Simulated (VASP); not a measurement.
# Al in VASP: notebook

The runs below take Al through single point, with PBE+D3(BJ), PBEsol, revPBE+D3(BJ), PBE+D4.

Program: VASP 6.6.1. These are calculated values, not measurements. Logs are shortened: lines on timing, memory, paths and dates and some standing lists are left out, and cuts for length are marked.

### 1 The cell of the first run

The cell holds a slab with vacuum, 4 atoms: a = 2.864 Å, b = 2.864 Å, c = 23.515 Å, α = 90.00°, β = 90.00°, γ = 60.00°.

### 2 Single point, PBE+D3(BJ)

INCAR

```
PREC = Accurate
ENCUT = 400
EDIFF = 1E-6
ISMEAR = 1
SIGMA = 0.1
LREAL = F
LASPH = T
NELM = 120
ALGO = Normal
ISIF = 2
LWAVE = F
LCHARG = F
GGA = PE
IVDW = 12
NBANDS = 14
GGA_COMPAT = F
NELMDL = -8
```

KPOINTS

```
regular mesh
0
Gamma
  11 11 1
```

POSCAR

```
Al
1.0
    2.8637824638      0.0000000000      0.0000000000
    1.4318912319      2.4801083646      0.0000000000
    0.0000000000      0.0000000000     23.5148057707
Al
4
Direct
    0.0000000000      0.0000000000      0.1063160000
    0.3333333300      0.3333333300      0.2057541400
    0.6661878400      0.6667217800      0.3023403500
   -0.0003285400     -0.0000776900      0.3996374800
```

Potentials or basis: VASP PAW PBE potentials, release 64 (Al).

Started as:

```console
cat potpaw_PBE.64/Al/POTCAR > POTCAR
mpirun -np 1 vasp_std > vasp.out
```

OUTCAR:

```text
PREC = Accurate
   ENCUT = 400
   EDIFF = 1E-6
   ISMEAR = 1
   LREAL = F
   LASPH = T
   NELM = 120
   ISIF = 2
   GGA = PE
   IVDW = 12
   NELMDL = -8
 IVDW          = 12

 ion  position               nearest neighbor table
   1  0.000  0.000  0.106-   2 2.86   2 2.86   2 2.86
   2  0.333  0.333  0.206-   3 2.81   3 2.81   3 2.81   1 2.86   1 2.86   1 2.86
   3  0.666  0.667  0.302-   2 2.81   2 2.81   2 2.81   4 2.82   4 2.82   4 2.82
   4  1.000  1.000  0.400-   3 2.82   3 2.82   3 2.82

  LATTYP: Found a hexagonal cell.
 ALAT       =     2.8637824638
 C/A-ratio  =     8.2111005524

  Lattice vectors:

 A1 = (  -1.4318912319,  -2.4801083646,   0.0000000000)
 A2 = (   2.8637824638,   0.0000000000,   0.0000000000)
 A3 = (   0.0000000000,   0.0000000000,  23.5148057707)

Analysis of symmetry for initial positions (statically):
=====================================================================
 Subroutine PRICEL returns:
 Original cell was already a primitive cell.

 Routine SETGRP: Setting up the symmetry group for a
 hexagonal supercell.

 Subroutine GETGRP returns: Found  1 space group operations
 (whereof  1 operations were pure point group operations)
 out of a pool of 24 trial point group operations.

The static configuration has the point symmetry C_1 .

Analysis of symmetry for dynamics (positions and initial velocities):
=====================================================================
 Subroutine PRICEL returns:
 Original cell was already a primitive cell.

 Routine SETGRP: Setting up the symmetry group for a
 hexagonal supercell.

 Subroutine GETGRP returns: Found  1 space group operations
 (whereof  1 operations were pure point group operations)
 out of a pool of 24 trial point group operations.

The dynamic configuration has the point symmetry C_1 .

 Subroutine INISYM returns: Found  1 space group operations
 (whereof  1 operations are pure point group operations),
 and found     1 'primitive' translations

----------------------------------------------------------------------------------------

                                     Primitive cell

  volume of cell :     167.0137

  direct lattice vectors                    reciprocal lattice vectors
     2.863782464  0.000000000  0.000000000     0.349188534 -0.201604094  0.000000000
     1.431891232  2.480108365  0.000000000     0.000000000  0.403208188  0.000000000
     0.000000000  0.000000000 23.514805771     0.000000000  0.000000000  0.042526398

  length of vectors
     2.863782464  2.863782464 23.514805771     0.403208188  0.403208188  0.042526398

  position of ions in fractional coordinates (direct lattice)
     0.000000000  0.000000000  0.106316000
     0.333333330  0.333333330  0.205754140
     0.666187840  0.666721780  0.302340350
     0.999671460  0.999922310  0.399637480

  ion indices of the primitive-cell ions
   primitive index   ion index
                 1           1
                 2           2
                 3           3
                 4           4

----------------------------------------------------------------------------------------

 KPOINTS: regular mesh

Automatic generation of k-mesh.
 Grid dimensions read from file:
 generate k-points for:   11   11    1

 Generating k-lattice:

  Cartesian coordinates                     Fractional coordinates (reciprocal lattice)
     0.031744412 -0.018327645  0.000000000     0.090909091 -0.000000000  0.000000000
     0.000000000  0.036655290  0.000000000     0.000000000  0.090909091  0.000000000
     0.000000000  0.000000000  0.042526398     0.000000000  0.000000000  1.000000000

  Length of vectors
     0.036655290  0.036655290  0.042526398

  Shift w.r.t. Gamma in fractional coordinates (k-lattice)
     0.000000000  0.000000000  0.000000000

 Subroutine IBZKPT returns following result:
 ===========================================

 Found     61 irreducible k-points:

 Following reciprocal coordinates:
            Coordinates               Weight
  0.000000  0.000000  0.000000      1.000000
  0.090909 -0.000000  0.000000      2.000000
  0.090909  0.090909  0.000000      2.000000
  0.000000  0.090909  0.000000      2.000000
  0.181818  0.000000  0.000000      2.000000
  0.181818  0.181818  0.000000      2.000000
[... 16 lines left out ...]
  0.181818 -0.090909  0.000000      2.000000
 -0.090909 -0.272727  0.000000      2.000000
 [... further k-points ...]
   k-points           NKPTS =     61   k-points in BZ     NKDIM =     61   number of bands    NBANDS=     14
   number of dos      NEDOS =    301   number of ions     NIONS =      4
   total plane-waves  NPLWV =  64000
   dimension x,y,z NGX =    20 NGY =   20 NGZ =  160
   dimension x,y,z NGXF=    40 NGYF=   40 NGZF=  320
   ions per type =               4
   NGX,Y,Z   is equivalent  to a cutoff of  11.61, 11.61, 11.31 a.u.
   NGXF,Y,Z  is equivalent  to a cutoff of  23.22, 23.22, 22.62 a.u.
 SYSTEM =  unknown system
   PREC   = accura    normal or accurate (medium, high low for compatibility)
   ISTART =      0    job   : 0-new  1-cont  2-samecut
   ICHARG =      2    charge: 1-file 2-atom 10-const
   ISPIN  =      1    spin polarized calculation?
   LNONCOLLINEAR =      F non collinear calculations
   LSORBIT =      F    spin-orbit coupling
   LASPH  =      T    aspherical Exc in radial PAW
   ENCUT  =  400.0 eV  29.40 Ry    5.42 a.u.   4.67  4.67 38.35*2*pi/ulx,y,z
   NELM   =    120;   NELMIN=  2; NELMDL= -8     # of ELM steps
   EDIFF  = 0.1E-05   stopping-criterion for ELM
   LREAL  =      F    real-space projection
   EDIFFG = 0.1E-04   stopping-criterion for IOM
   NSW    =      0    number of steps for IOM
   IBRION =     -1    ionic relax: 0-MD 1-quasi-New 2-CG
   NFREE  =      0    steps in history (QN), initial steepest desc. (CG)
   ISIF   =      2    stress and relaxation
   ISYM   =      2    0-nonsym 1-usesym 2-fastsym
   POTIM  = 0.5000    time-step for ionic-motion
   TEBEG  =    0.0;   TEEND  =   0.0 temperature during run
   PSTRESS=    0.0 pullay stress
   NELECT =      12.0000    total number of electrons
   NUPDOWN=      -1.0000    fix difference up-down
   EMIN   =  10.00;   EMAX   =-10.00  energy-range for DOS
   EFERMI =   0.00;   METHOD = LEGACY
   ISMEAR =     1;   SIGMA  =   0.10  broadening in eV -4-tet -1-fermi 0-gaus
   EFERMI_NEDOS =   21; number of points for ismear=-14 and -15
   IALGO  =     38    algorithm
   IMIX   =      4    mixing-type and parameters
     AMIX     =   0.40;   BMIX     =  1.00
     AMIX_MAG =   1.60;   BMIX_MAG =  1.00
  volume/ion in A,a.u.               =      41.75       281.77
  Fermi-wavevector in a.u.,A,eV,Ry     =   0.680588  1.286126  6.302227  0.463201
  Thomas-Fermi vector in A             =   1.759123
   LORBIT       =      0    0 simple, 1 ext, 2 COOP (PROOUT), +10 PAW based schemes
   GGA     = PE    functional components
   LHFCALC =     F    Hartree Fock is set to
   AEXX    =    0.0000 exact exchange contribution
   IVDW    =    12    specifies the selected vdW correction
   LEPSILON=     F    determine dielectric tensor
   LRPA    =     F    only Hartree local field effects (RPA)
 non-spin polarized calculation
 Methfessel and Paxton  Order N= 1 SIGMA  =   0.10
  energy-cutoff  :      400.00
  volume of cell :      167.01
 maximum number of plane-waves:      3077
   NGX =  9   NGY =  9   NGZ = 77

 number of electron      12.0000000 magnetization

 Free energy of the ion-electron system (eV)
  ---------------------------------------------------
  ext. energy  EPLUGINS =         0.00000000
  ---------------------------------------------------
  free energy    TOTEN  =       -14.20179004 eV

  energy without entropy =      -14.19532345  energy(sigma->0) =      -14.19963451

 E-fermi :   0.8603     XC(G=0):  -4.8047

 val. band max:        0.8581889561   @ k =   0.2727   0.4545   0.0000
 cond. band min:       0.8603132166   @ k =  -0.0909   0.2727   0.0000
 fundamental gap:      0.0021242605
 Fermi energy:         0.8602946399

 k-point     1 :       0.0000    0.0000    0.0000
  band No.  band energies     occupation
      1     -10.0755      2.00000
      2      -8.9398      2.00000
      3      -7.3132      2.00000
      4      -4.9878      2.00000
      5      -2.5507      2.00000
      6       0.4224      2.00000
      7       2.9700      0.00000
      8       4.3713      0.00000
      9       4.7551      0.00000
     10       6.0061      0.00000
     11       6.1721      0.00000
     12       8.4282      0.00000
     13       8.4865      0.00000
     14      11.4306      0.00000

 k-point     2 :       0.0909   -0.0000    0.0000
  band No.  band energies     occupation
      1      -9.8772      2.00000
      2      -8.7425      2.00000
      3      -7.1175      2.00000
      4      -4.7926      2.00000
      5      -2.3646      2.00000
      6       0.6075      2.00204
      7       3.1546      0.00000
      8       4.5652      0.00000
      9       4.9520      0.00000
     10       6.1948      0.00000
     11       6.3558      0.00000
     12       8.4829      0.00000
     13       8.6457      0.00000
     14       8.8615      0.00000
[... 343 lines left out ...]
      1      -8.6930      2.00000
      2      -7.5649      2.00000
      3      -5.9500      2.00000
      4      -3.6318      2.00000
      5      -1.2525      2.00000
      6       1.6630     -0.00000
      7       3.6761      0.00000
      8       4.4704      0.00000
      9       4.8969      0.00000
     10       5.6692      0.00000
     11       5.9765      0.00000
     12       6.1563      0.00000
     13       6.3991      0.00000
     14       6.9475      0.00000

 k-point    24 :      -0.0909   -0.2727    0.0000
  band No.  band energies     occupation
      1      -8.6930      2.00000
      2      -7.5649      2.00000
      3      -5.9500      2.00000
      4      -3.6318      2.00000
      5      -1.2524      2.00000
      6       1.6629     -0.00000
      7       3.6767      0.00000
      8       4.4700      0.00000
      9       4.8968      0.00000
     10       5.6694      0.00000
     11       5.9766      0.00000
     12       6.1561      0.00000
     13       6.3994      0.00000
     14       6.9468      0.00000

 [... further k-points ...]

------------------------ aborting loop because EDIFF is reached ----------------------------------------

 Edisp (eV)   -1.02224

 E8    (eV) :    -0.4732

  FORCE on cell =-STRESS in cart. coord.  units (eV):
  Direction    XX          YY          ZZ          XY          YZ          ZX
  --------------------------------------------------------------------------------------
  -------------------------------------------------------------------------------------
  Total      -1.79915    -1.79838    -0.44717    -0.00035     0.00011     0.00191
  in kB     -17.25945   -17.25198    -4.28970    -0.00335     0.00104     0.01831
  external pressure =      -12.93 kB  Pullay stress =        0.00 kB

 VOLUME and BASIS-vectors are now :
 -----------------------------------------------------------------------------
  energy-cutoff  :      400.00
  volume of cell :      167.01
      direct lattice vectors                 reciprocal lattice vectors
     2.863782464  0.000000000  0.000000000     0.349188534 -0.201604094  0.000000000
     1.431891232  2.480108365  0.000000000     0.000000000  0.403208188  0.000000000
     0.000000000  0.000000000 23.514805771     0.000000000  0.000000000  0.042526398

 POSITION                                       TOTAL-FORCE (eV/Angst)
 -----------------------------------------------------------------------------------
      0.00000      0.00000      2.50000        -0.000045      0.000039      0.163322
      1.43189      0.82670      4.83827        -0.000854      0.000050     -0.153633
      2.86249      1.65354      7.10947         0.001004     -0.000263      0.002806
      4.29462      2.47992      9.39740        -0.000105      0.000175     -0.012494
 -----------------------------------------------------------------------------------
    total drift:                                0.000000      0.000000      0.000028

  FREE ENERGIE OF THE ION-ELECTRON SYSTEM (eV)
  ---------------------------------------------------
  free  energy   TOTEN  =       -15.2240323120 eV

  energy  without entropy=      -15.2175657216  energy(sigma->0) =      -15.22187678
```

Run time: 1.9 min. Hardware: 1 thread of Intel Xeon (Emerald Rapids), shared host; peak memory 0.28 GiB.

What came out:

| Item | Value |
| --- | --- |
| Free energy | -15.2240 eV |
| Largest force | 0.163 eV/Å |
| Band gap on the k mesh | zero (bands 6 and 7 overlap by 2.18 eV) |
| Dispersion energy per atom | -0.256 eV |

Forces in eV/Å, atoms in the order of the input:
```
Al   0.000  0.000  0.163
Al  -0.001  0.000 -0.154
Al   0.001  0.000  0.003
Al   0.000  0.000 -0.012
```

Caveat: there is no dipole correction, which matters where the two faces differ.

(Continued in part 2 of 2.)

The gap in the log of VASP goes by the Fermi energy; the results here count the filled bands.